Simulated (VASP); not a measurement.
# GeIrPd3 in VASP: notebook

Runs on GeIrPd3. Level: PBE. Tasks: single point.

Everything below comes from runs of VASP 6.6.1. Logs are shortened: lines on timing, memory, paths and dates and some standing lists are left out, and cuts for length are marked.

## Step 1: The cell of the first run

It takes space group Pm-3m (No. 221, cubic). The conventional cell has a = 4.535 Å, b = 4.535 Å, c = 4.535 Å, α = 90.00°, β = 90.00°, γ = 90.00°. Within 3.0 Å of Ge (site symmetry m-3m) lie 6 Pd at 2.27 Å. Within 3.0 Å of Pd (site symmetry 4/mmm) lie 2 Ge at 2.27 Å. Ir (site symmetry m-3m) has 12 Pd at 3.21 Å and 8 Ge at 3.93 Å within 4.2 Å.

The cell was generated, and may not be a known phase.

## Step 2: Single point, PBE

The input, INCAR:

```
  PREC = Accurate
  ENCUT = 500
  EDIFF = 1E-6
  ISMEAR = 0
  SIGMA = 0.2
  LREAL = F
  LASPH = T
  NELM = 120
  ALGO = Normal
  ISIF = 2
  LWAVE = F
  LCHARG = T
  GGA = PE
  LELF = T
  LVHAR = T
  NBANDS = 34
  GGA_COMPAT = F
```

The input, KPOINTS:

```
regular mesh
0
Gamma
  4 4 4
```

The input, POSCAR:

```
GeIrPd3
1.0
    4.5349774617      0.0000000000      0.0000000000
    0.0000000000      4.5349774617      0.0000000000
    0.0000000000      0.0000000000      4.5349774617
Ge Pd Ir
1 3 1
Direct
    0.5000000000      0.5000000000      0.5000000000
    0.0000000000      0.5000000000      0.5000000000
    0.5000000000      0.5000000000      0.0000000000
    0.5000000000      0.0000000000      0.5000000000
    0.0000000000      0.0000000000      0.0000000000
```

Potentials or basis: VASP PAW PBE potentials, release 64 (Ge_d, Pd, Ir).

On the command line:

```bash
> cat potpaw_PBE.64/Ge_d/POTCAR potpaw_PBE.64/Pd/POTCAR potpaw_PBE.64/Ir/POTCAR > POTCAR
> mpirun -np 1 vasp_std > vasp.out
```

OUTCAR:

```text
PREC = Accurate
   ENCUT = 500
   EDIFF = 1E-6
   ISMEAR = 0
   LREAL = F
   LASPH = T
   NELM = 120
   ISIF = 2
   GGA = PE

 ion  position               nearest neighbor table
   1  0.500  0.500  0.500-   2 2.27   3 2.27   4 2.27   3 2.27   4 2.27   2 2.27
   2  0.000  0.500  0.500-   1 2.27   1 2.27   4 3.21   5 3.21   3 3.21   5 3.21   4 3.21   5 3.21
                             5 3.21   3 3.21   3 3.21   4 3.21   3 3.21   4 3.21
   3  0.500  0.500  0.000-   1 2.27   1 2.27   4 3.21   5 3.21   2 3.21   2 3.21   4 3.21   4 3.21
                             5 3.21   4 3.21   2 3.21   5 3.21   2 3.21   5 3.21
   4  0.500  0.000  0.500-   1 2.27   1 2.27   3 3.21   5 3.21   3 3.21   5 3.21   2 3.21   2 3.21
                             3 3.21   3 3.21   2 3.21   5 3.21   5 3.21   2 3.21
   5  0.000  0.000  0.000-   2 3.21   3 3.21   4 3.21   2 3.21   4 3.21   2 3.21   3 3.21   2 3.21
                             3 3.21   4 3.21   4 3.21   3 3.21

  LATTYP: Found a simple cubic cell.
 ALAT       =     4.5349774617

  Lattice vectors:

 A1 = (   4.5349774617,   0.0000000000,   0.0000000000)
 A2 = (   0.0000000000,   4.5349774617,   0.0000000000)
 A3 = (   0.0000000000,   0.0000000000,   4.5349774617)

Analysis of symmetry for initial positions (statically):
=====================================================================
 Subroutine PRICEL returns:
 Original cell was already a primitive cell.

 Routine SETGRP: Setting up the symmetry group for a
 simple cubic supercell.

 Subroutine GETGRP returns: Found 48 space group operations
 (whereof 48 operations were pure point group operations)
 out of a pool of 48 trial point group operations.

The static configuration has the point symmetry O_h .

Analysis of symmetry for dynamics (positions and initial velocities):
=====================================================================
 Subroutine PRICEL returns:
 Original cell was already a primitive cell.

 Routine SETGRP: Setting up the symmetry group for a
 simple cubic supercell.

 Subroutine GETGRP returns: Found 48 space group operations
 (whereof 48 operations were pure point group operations)
 out of a pool of 48 trial point group operations.

The dynamic configuration has the point symmetry O_h .

 Subroutine INISYM returns: Found 48 space group operations
 (whereof 48 operations are pure point group operations),
 and found     1 'primitive' translations

----------------------------------------------------------------------------------------

                                     Primitive cell

  volume of cell :      93.2664

  direct lattice vectors                    reciprocal lattice vectors
     4.534977462  0.000000000  0.000000000     0.220508262  0.000000000  0.000000000
     0.000000000  4.534977462  0.000000000     0.000000000  0.220508262  0.000000000
     0.000000000  0.000000000  4.534977462     0.000000000  0.000000000  0.220508262

  length of vectors
     4.534977462  4.534977462  4.534977462     0.220508262  0.220508262  0.220508262

  position of ions in fractional coordinates (direct lattice)
     0.500000000  0.500000000  0.500000000
     0.000000000  0.500000000  0.500000000
     0.500000000  0.500000000  0.000000000
     0.500000000  0.000000000  0.500000000
     0.000000000  0.000000000  0.000000000

  ion indices of the primitive-cell ions
   primitive index   ion index
                 1           1
                 2           2
                 3           3
                 4           4
                 5           5

----------------------------------------------------------------------------------------

 KPOINTS: regular mesh

Automatic generation of k-mesh.
 Grid dimensions read from file:
 generate k-points for:    4    4    4

 Generating k-lattice:

  Cartesian coordinates                     Fractional coordinates (reciprocal lattice)
     0.055127066  0.000000000  0.000000000     0.250000000  0.000000000  0.000000000
     0.000000000  0.055127066  0.000000000     0.000000000  0.250000000  0.000000000
     0.000000000  0.000000000  0.055127066     0.000000000  0.000000000  0.250000000

  Length of vectors
     0.055127066  0.055127066  0.055127066

  Shift w.r.t. Gamma in fractional coordinates (k-lattice)
     0.000000000  0.000000000  0.000000000

 Subroutine IBZKPT returns following result:
 ===========================================

 Found     10 irreducible k-points:

 Following reciprocal coordinates:
            Coordinates               Weight
  0.000000  0.000000  0.000000      1.000000
  0.250000  0.000000  0.000000      6.000000
  0.500000  0.000000  0.000000      3.000000
  0.250000  0.250000  0.000000     12.000000
  0.500000  0.250000  0.000000     12.000000
  0.500000  0.500000  0.000000      3.000000
  0.250000  0.250000  0.250000      8.000000
  0.500000  0.250000  0.250000     12.000000
  0.500000  0.500000  0.250000      6.000000
  0.500000  0.500000  0.500000      1.000000
   k-points           NKPTS =     10   k-points in BZ     NKDIM =     10   number of bands    NBANDS=     34
   number of dos      NEDOS =    301   number of ions     NIONS =      5
   total plane-waves  NPLWV =  46656
   dimension x,y,z NGX =    36 NGY =   36 NGZ =   36
   dimension x,y,z NGXF=    72 NGYF=   72 NGZF=   72
   ions per type =               1   3   1
   NGX,Y,Z   is equivalent  to a cutoff of  13.20, 13.20, 13.20 a.u.
   NGXF,Y,Z  is equivalent  to a cutoff of  26.39, 26.39, 26.39 a.u.
 SYSTEM =  unknown system
   PREC   = accura    normal or accurate (medium, high low for compatibility)
   ISTART =      0    job   : 0-new  1-cont  2-samecut
   ICHARG =      2    charge: 1-file 2-atom 10-const
   ISPIN  =      1    spin polarized calculation?
   LNONCOLLINEAR =      F non collinear calculations
   LSORBIT =      F    spin-orbit coupling
   LASPH  =      T    aspherical Exc in radial PAW
   ENCUT  =  500.0 eV  36.75 Ry    6.06 a.u.   8.27  8.27  8.27*2*pi/ulx,y,z
   NELM   =    120;   NELMIN=  2; NELMDL= -5     # of ELM steps
   EDIFF  = 0.1E-05   stopping-criterion for ELM
   LREAL  =      F    real-space projection
   EDIFFG = 0.1E-04   stopping-criterion for IOM
   NSW    =      0    number of steps for IOM
   IBRION =     -1    ionic relax: 0-MD 1-quasi-New 2-CG
   NFREE  =      0    steps in history (QN), initial steepest desc. (CG)
   ISIF   =      2    stress and relaxation
   ISYM   =      2    0-nonsym 1-usesym 2-fastsym
   POTIM  = 0.5000    time-step for ionic-motion
   TEBEG  =    0.0;   TEEND  =   0.0 temperature during run
   PSTRESS=    0.0 pullay stress
   NELECT =      53.0000    total number of electrons
   NUPDOWN=      -1.0000    fix difference up-down
   EMIN   =  10.00;   EMAX   =-10.00  energy-range for DOS
   EFERMI =   0.00;   METHOD = LEGACY
   ISMEAR =     0;   SIGMA  =   0.20  broadening in eV -4-tet -1-fermi 0-gaus
   EFERMI_NEDOS =   21; number of points for ismear=-14 and -15
   IALGO  =     38    algorithm
   IMIX   =      4    mixing-type and parameters
     AMIX     =   0.40;   BMIX     =  1.00
     AMIX_MAG =   1.60;   BMIX_MAG =  1.00
  volume/ion in A,a.u.               =      18.65       125.88
  Fermi-wavevector in a.u.,A,eV,Ry     =   1.355996  2.562460 25.017364  1.838724
  Thomas-Fermi vector in A             =   2.483036
   LORBIT       =      0    0 simple, 1 ext, 2 COOP (PROOUT), +10 PAW based schemes
   GGA     = PE    functional components
   LHFCALC =     F    Hartree Fock is set to
   AEXX    =    0.0000 exact exchange contribution
   IVDW    =     0    specifies the selected vdW correction
   LEPSILON=     F    determine dielectric tensor
   LRPA    =     F    only Hartree local field effects (RPA)
 non-spin polarized calculation
 Gauss-broadening in eV      SIGMA  =   0.20
  energy-cutoff  :      500.00
  volume of cell :       93.27
 maximum number of plane-waves:      2392
 NGX is ok and might be reduce to    36
   NGX = 17   NGY = 17   NGZ = 17

 number of electron      52.9999978 magnetization

 Free energy of the ion-electron system (eV)
  ---------------------------------------------------
  ext. energy  EPLUGINS =         0.00000000
  ---------------------------------------------------
  free energy    TOTEN  =       -24.87232416 eV

  energy without entropy =      -24.73475483  energy(sigma->0) =      -24.80353949

 E-fermi :   6.3195     XC(G=0): -11.6494

 val. band max:        6.3083535379   @ k =   0.5000   0.2500   0.2500
 cond. band min:       6.4040347823   @ k =   0.5000   0.5000   0.5000
 fundamental gap:      0.0956812444
 Fermi energy:         6.3195422648

 k-point     1 :       0.0000    0.0000    0.0000
  band No.  band energies     occupation
      1     -18.4227      2.00000
      2     -18.4227      2.00000
      3     -18.3063      2.00000
      4     -18.3063      2.00000
      5     -18.3063      2.00000
      6      -5.0132      2.00000
[... 26 lines left out ...]
     33      12.3047      0.00000
     34      12.3047      0.00000

 k-point     2 :       0.2500    0.0000    0.0000
  band No.  band energies     occupation
      1     -18.4227      2.00000
      2     -18.4019      2.00000
      3     -18.3063      2.00000
      4     -18.3039      2.00000
      5     -18.3039      2.00000
      6      -4.6855      2.00000
[... 26 lines left out ...]
     33      12.3502      0.00000
     34      12.3502      0.00000

 k-point     3 :       0.5000    0.0000    0.0000
  band No.  band energies     occupation
      1     -18.4226      2.00000
      2     -18.3811      2.00000
      3     -18.3063      2.00000
      4     -18.3015      2.00000
      5     -18.3015      2.00000
      6      -4.2658      2.00000
[... 26 lines left out ...]
     33      11.9477      0.00000
     34      11.9477      0.00000
[... 186 lines left out ...]
 k-point     9 :       0.5000    0.5000    0.2500
  band No.  band energies     occupation
      1     -18.3807      2.00000
      2     -18.3592      2.00000
      3     -18.2990      2.00000
      4     -18.2990      2.00000
      5     -18.2966      2.00000
      6      -2.9695      2.00000
[... 26 lines left out ...]
     33      10.8261      0.00000
     34      14.2779      0.00000

 k-point    10 :       0.5000    0.5000    0.5000
  band No.  band energies     occupation
      1     -18.3592      2.00000
      2     -18.3592      2.00000
      3     -18.2966      2.00000
      4     -18.2966      2.00000
      5     -18.2966      2.00000
      6      -2.2661      2.00000
[... 26 lines left out ...]
     33       8.9153      0.00000
     34      17.2643      0.00000

------------------------ aborting loop because EDIFF is reached ----------------------------------------

  FORCE on cell =-STRESS in cart. coord.  units (eV):
  Direction    XX          YY          ZZ          XY          YZ          ZX
  --------------------------------------------------------------------------------------
  -------------------------------------------------------------------------------------
  Total        0.3341338      0.3341338      0.3341338      0.0000000      0.0000000      0.0000000
  in kB        5.7399164      5.7399164      5.7399164      0.0000000      0.0000000      0.0000000
  external PRESSURE =       5.7399164 kB  Pullay stress =       0.0000000 kB

 VOLUME and BASIS-vectors are now :
 -----------------------------------------------------------------------------
  energy-cutoff  :      500.00
  volume of cell :       93.27
      direct lattice vectors                 reciprocal lattice vectors
     4.534977462  0.000000000  0.000000000     0.220508262  0.000000000  0.000000000
     0.000000000  4.534977462  0.000000000     0.000000000  0.220508262  0.000000000
     0.000000000  0.000000000  4.534977462     0.000000000  0.000000000  0.220508262

 POSITION                                       TOTAL-FORCE (eV/Angst)
 -----------------------------------------------------------------------------------
      2.26749      2.26749      2.26749         0.000000      0.000000      0.000000
      0.00000      2.26749      2.26749         0.000000      0.000000      0.000000
      2.26749      2.26749      0.00000         0.000000      0.000000      0.000000
      2.26749      0.00000      2.26749         0.000000      0.000000      0.000000
      0.00000      0.00000      0.00000         0.000000      0.000000      0.000000
 -----------------------------------------------------------------------------------
    total drift:                                0.000000      0.000000      0.000000

  FREE ENERGIE OF THE ION-ELECTRON SYSTEM (eV)
  ---------------------------------------------------
  free  energy   TOTEN  =       -24.8723241556 eV

  energy  without entropy=      -24.7347548324  energy(sigma->0) =      -24.80353949
```

Run time: 24 s. Hardware: 1 thread of Intel Xeon (Emerald Rapids), shared host; peak memory 0.22 GiB.

Results:

```yaml
Free_energy: -24.8723 eV
Pressure: 0.6 GPa
Band_gap_on_the_k_mesh: zero (an odd number of electrons rules out a gap without spin polarisation)
```

Levels at points of the mesh, in eV from the Fermi level:
```tsv
k point	band 23	band 24	band 25	band 26	band 27	band 28	band 29	band 30
(0.00, 0.00, 0.00)	-1.30	-0.96	-0.19	-0.19	0.31	0.31	0.31	3.13
(0.50, 0.00, 0.00)	-0.84	-0.84	-0.44	-0.33	0.29	1.40	1.40	3.64
(0.50, 0.50, 0.00)	-0.65	-0.65	-0.44	-0.21	-0.21	-0.04	0.80	2.63
(0.50, 0.50, 0.50)	-0.66	-0.66	0.08	0.08	0.63	0.63	0.63	2.59
```

Caveat: spin-orbit coupling is left out, which moves the levels of the heavy elements.

## Step 3: Single point, PBE

This run uses another cell than the first one, of 22.52 Å³/atom.

The input, INCAR:

```
SYSTEM = GeIrPd3
  PREC = Accurate
  ENCUT = 500
  EDIFF = 1E-6
  ISMEAR = 0
  SIGMA = 0.2
  LREAL = .False.
  LASPH = .True.
  NELM = 120
  ALGO = Normal
  ISIF = 2
  LWAVE = .False.
  LCHARG = .False.
  GGA = PE
  NBANDS = 34
  GGA_COMPAT = .False.
```

The input, KPOINTS:

```
regular mesh
0
Gamma
  4 4 4
  0 0 0
```

The input, POSCAR:

```
GeIrPd3
1.0
    4.8289471411      0.0000000000      0.0000000000
    0.0000000000      4.8289471411      0.0000000000
    0.0000000000      0.0000000000      4.8289471411
Ge Pd Ir
1 3 1
Direct
    0.5000000000      0.5000000000      0.5000000000
    0.5000000000      0.0000000000      0.0000000000
    0.0000000000      0.5000000000      0.0000000000
    0.0000000000      0.0000000000      0.5000000000
    0.0000000000      0.0000000000      0.0000000000
```

Potentials or basis: VASP PAW PBE potentials, release 64 (Ge_d, Pd, Ir).

On the command line:

```bash
> cat potpaw_PBE.64/Ge_d/POTCAR potpaw_PBE.64/Pd/POTCAR potpaw_PBE.64/Ir/POTCAR > POTCAR
> mpirun -np 1 vasp_std > vasp.out
```

Wall time 35 s (1 thread of Intel Xeon (Emerald Rapids), shared host); peak memory 0.22 GiB.

The run converged. Its results:

| Quantity | Value |
| --- | --- |
| Free energy | -23.4905 eV |
| Pressure | 0.0 GPa |
| Band gap on the k mesh | zero (an odd number of electrons rules out a gap without spin polarisation) |

Levels at points of the mesh, in eV from the Fermi level:
| k point | band 23 | band 24 | band 25 | band 26 | band 27 | band 28 | band 29 | band 30 | band 31 | band 32 |
| --- | --- | --- | --- | --- | --- | --- | --- | --- | --- | --- |
| (0.00, 0.00, 0.00) | -0.37 | -0.37 | -0.37 | 0.55 | 0.55 | 0.59 | 0.59 | 0.59 | 4.27 | 4.27 |
| (0.50, 0.00, 0.00) | -1.30 | -0.30 | -0.10 | -0.10 | 0.50 | 0.58 | 1.40 | 1.40 | 3.10 | 3.22 |
| (0.50, 0.50, 0.00) | -1.63 | -1.63 | -0.91 | -0.91 | -0.54 | -0.12 | -0.12 | 2.12 | 3.94 | 3.94 |
| (0.50, 0.50, 0.50) | -1.66 | -1.66 | -1.46 | -1.46 | -1.46 | -0.30 | -0.30 | -0.30 | 1.23 | 1.23 |

Caveat: spin-orbit coupling is left out, which moves the levels of the heavy elements.

## Step 4: Single point, PBE

The input, INCAR:

```
PREC = Accurate
ENCUT = 500
EDIFF = 1E-6
ISMEAR = 0
SIGMA = 0.2
LREAL = False
LASPH = True
NELM = 120
ALGO = Normal
ISIF = 2
LWAVE = False
LCHARG = True
GGA = PE
LELF = True
LVHAR = True
NBANDS = 34
GGA_COMPAT = False
```

The input, KPOINTS:

```
Automatic mesh
0
Gamma
  4 4 4
```

The input, POSCAR:

```
GeIrPd3
1.0
    4.5360860567      0.0000000000      0.0000000000
    0.0000000000      4.5360860567      0.0000000000
    0.0000000000      0.0000000000      4.5370246865
Ge Pd Ir
1 3 1
Direct
    0.0000000000      0.0000000000      0.0000000000
    0.0000000000      0.0000000000      0.5000000000
    0.5000000000      0.0000000000      0.0000000000
    0.0000000000      0.5000000000      0.0000000000
    0.5000000000      0.5000000000      0.5000000000
```

On the command line:

```bash
> cat potpaw_PBE.64/Ge_d/POTCAR potpaw_PBE.64/Pd/POTCAR potpaw_PBE.64/Ir/POTCAR > POTCAR
> mpirun -np 1 vasp_std > vasp.out
```

It took 57 s on 1 thread of Intel Xeon 8481C, shared host; peak memory 0.24 GiB.

Results (log left out):

| Quantity | Value |
| --- | --- |
| Free energy | -24.8727 eV |
| Pressure | 0.5 GPa |
| Band gap on the k mesh | zero (an odd number of electrons rules out a gap without spin polarisation) |

Levels at points of the mesh, in eV from the Fermi level:
```
           k point  band 22  band 23  band 24  band 25  band 26  band 27  band 28  band 29  band 30  band 31
(0.00, 0.00, 0.00)    -1.30    -1.30    -0.96    -0.19    -0.19     0.31     0.31     0.31     3.12     5.59
(0.50, 0.00, 0.00)    -1.41    -0.84    -0.84    -0.44    -0.33     0.29     1.40     1.40     3.63     3.93
(0.50, 0.50, 0.00)    -1.54    -0.65    -0.65    -0.44    -0.21    -0.21    -0.04     0.80     2.62     5.37
(0.00, 0.00, 0.50)    -1.41    -0.84    -0.84    -0.44    -0.33     0.29     1.40     1.40     3.64     3.93
(0.50, 0.00, 0.50)    -1.54    -0.65    -0.65    -0.44    -0.21    -0.21    -0.04     0.80     2.62     5.38
(0.50, 0.50, 0.50)    -0.66    -0.66    -0.66     0.08     0.08     0.64     0.64     0.64     2.59     2.59
```

Caveat: spin-orbit coupling is left out, which moves the levels of the heavy elements.

## Step 5: Overview

| cell | gap on the mesh (eV) | pressure (GPa) |
| --- | --- | --- |
| a = 4.535 Å, 5 atoms, atomic positions A | none | 0.6 |
| a = 4.829 Å, 5 atoms, atomic positions B | none | 0.0 |
| a = 4.536, b = 4.536, c = 4.537 Å, 5 atoms, atomic positions A | none | 0.5 |

Alike in all rows: task single point; level PBE; potentials or basis VASP PAW PBE potentials, release 64 (Ge_d, Pd, Ir); no spin polarisation; k mesh 4 × 4 × 4; cutoff (eV) 500; smearing gaussian 0.2 eV.

Caveats: spin-orbit coupling is left out, which moves the levels of the heavy elements.

Absolute energies hang on the potentials; compare differences alone.

The gap in the log of VASP goes by the Fermi energy; the results here count the filled bands.